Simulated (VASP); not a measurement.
Set up this calculation in VASP 6.6.1, as the native input.

* Task: single point
* Functional: PBE
* Potentials or basis: VASP PAW PBE potentials, release 64 (K_sv, Cl)
* Cutoff: 500 eV
* k mesh: 3 × 3 × 4
* Occupations: fermi-dirac, width 0.1 eV
* Spin: no spin polarisation
* Dipole correction: no
* Further INCAR settings: ALGO = Normal; EDIFF = 1e-06; NBANDS = 40

The structure of KCl3 lies in POSCAR:

```
KCl3
1.0
    3.8188760000      6.6144850000      0.0000000000
   -3.8188760000      6.6144850000      0.0000000000
    0.0000000000      0.0000000000      4.3345120000
K Cl
2 6
Direct
    0.3333000000      0.3334000000      0.2500000000
    0.6666000000      0.6667000000      0.7500000000
    0.3882000000      0.9136000000      0.2500000000
    0.0864000000      0.3018000000      0.7500000000
    0.6982000000      0.3882000000      0.2500000000
    0.6118000000      0.0864000000      0.7500000000
    0.9136000000      0.6982000000      0.2500000000
    0.3018000000      0.6118000000      0.7500000000
```

One way to write it, as run:

INCAR

```
SYSTEM = KCl3
ALGO     = Normal         ! electronic algorithm
EDIFF    = 1E-6           ! SCF threshold, eV
ENCUT    = 500            ! plane-wave cutoff, eV
GGA      = PE             ! functional
GGA_COMPAT= .FALSE.      
ISIF     = 2              ! what is computed and relaxed
ISMEAR   = -1             ! smearing method
LASPH    = .TRUE.         ! aspherical terms in the spheres
LCHARG   = .TRUE.         ! write CHGCAR
LELF     = .TRUE.         ! ELF
LREAL    = .FALSE.        ! projectors in reciprocal space
LVHAR    = .TRUE.       
LWAVE    = .FALSE.        ! write WAVECAR
NBANDS   = 40             ! bands
NELM     = 120            ! most SCF steps
PREC     = Accurate       ! precision mode
SIGMA    = 0.1            ! smearing width, eV
```

KPOINTS

```
k-points
0
G
  3 3 4
  0 0 0
```

Potentials or basis: VASP PAW PBE potentials, release 64 (K_sv, Cl).

Command:

```sh
$ cat potpaw_PBE.64/K_sv/POTCAR potpaw_PBE.64/Cl/POTCAR > POTCAR
$ mpirun -np 1 vasp_std > vasp.out
```

It gave:

```json
{
 "Pressure": "3.3 GPa",
 "Largest force": "0.396 eV/Å",
 "Band gap on the k mesh": "zero (bands 30 and 31 overlap by 0.18 eV)"
}
```

Caveat: the k points lie up to 0.36 Å⁻¹ apart.

It took 2.5 min on 1 thread of Intel Xeon 8481C, on a shared host, peak memory 0.35 GiB.
